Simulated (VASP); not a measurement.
NaH, 2 atoms in the cell. The structure is cubic, space group Fm-3m (No. 225). Conventional cell: a = 4.712 Å, b = 4.712 Å, c = 4.712 Å, α = 90.00°, β = 90.00°, γ = 90.00°. Within 3.1 Å of Na (site symmetry m-3m) lie 6 H at 2.36 Å. H (site symmetry m-3m) has 6 Na at 2.36 Å within 3.1 Å. 

| Item | Value |
| --- | --- |
| Program | VASP 6.6.1 |
| Task | single point |
| Functional | revPBE |
| Dispersion | D4 |
| Potentials or basis | VASP PAW PBE potentials, release 64 (Na_pv, H) |
| Cutoff | 500 eV |
| k mesh | 7 × 7 × 7 |
| Occupations | gaussian, width 0.01 eV |
| Spin | no spin polarisation |
| Dipole correction | no |
| Further INCAR settings | ALGO = Normal; EDIFF = 1e-06; NBANDS = 11 |

Potentials or basis: VASP PAW PBE potentials, release 64 (Na_pv, H).

The run is started by

```sh
$ cat potpaw_PBE.64/Na_pv/POTCAR potpaw_PBE.64/H/POTCAR > POTCAR
$ mpirun -np 1 vasp_std > vasp.out
```

Hardware: 1 thread of Intel(R) Xeon(R) Platinum 8259CL CPU @ 2.50GHz (Skylake/Cascade Lake), on a shared host.

Task: How long does it take, and how much memory?

Result: It took 7 s on 1 thread of Intel(R) Xeon(R) Platinum 8259CL CPU @ 2.50GHz (Skylake/Cascade Lake) (shared host), peak memory 0.13 GiB. Counts: scf iterations 12, k points 20.
